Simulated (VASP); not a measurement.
A run of VASP 6.6.1 is set up as follows.

The input POSCAR:

```
GaAs
1.0
    0.0000000000      2.8330850947      2.7996546906
    2.8330850947      0.0000000000      2.7996546906
    2.8330850947      2.8330850947      0.0000000000
Ga As
1 1
Direct
    0.0000000000      0.0000000000      0.0000000000
    0.2500000000      0.2500000000      0.2500000000
```

File INCAR.step1:

```
PREC = Accurate
ENCUT = 520
EDIFF = 1E-5
ISMEAR = 0
SIGMA = 0.01
LREAL = F
LASPH = T
NELM = 80
ALGO = Normal
ISIF = 2
LWAVE = T
GGA = PE
NBANDS = 16
```

File INCAR.step2:

```
PREC = Accurate
ENCUT = 520
EDIFF = 1E-6
ISMEAR = 0
SIGMA = 0.01
LREAL = F
LASPH = T
NELM = 80
ALGO = Normal
ISIF = 2
LWAVE = F
LCHARG = T
GGA = PE
LHFCALC = T
HFSCREEN = 0.2079
PRECFOCK = Normal
LELF = T
LVHAR = T
ISTART = 1
NBANDS = 16
```

File KPOINTS:

```
Automatic mesh
0
Gamma
  6 6 6
```

Potentials or basis: VASP PAW PBE potentials, release 64 (Ga_d, As).

Launch:

```bash
$ cat potpaw_PBE.64/Ga_d/POTCAR potpaw_PBE.64/As/POTCAR > POTCAR
$ cp INCAR.step1 INCAR
$ mpirun -np 1 vasp_std > vasp.out
$ cp INCAR.step2 INCAR
$ mpirun -np 1 vasp_std > vasp.out
```

Question: Predict the pressure.

Answer: 1.4 GPa.

Question: Estimate the band gap on the k mesh.

Answer: 1.41 eV.

Stress tensor (GPa, compression positive):
```
1.13 0.00 0.00
0.00 1.13 0.00
0.00 0.00 1.93
```

Caveat: the cell differs from its parent crystal (uniaxial z strain -1.2%); the PAW data sets were made with another functional, which shifts forces and pressure a little. A k mesh can miss the band edges.

The HSE06 single point behind this (2 atoms in its input) needed 2.2 h (wall time) on one MPI rank of virtual AMD Turin. The host was shared, so the time is rough.
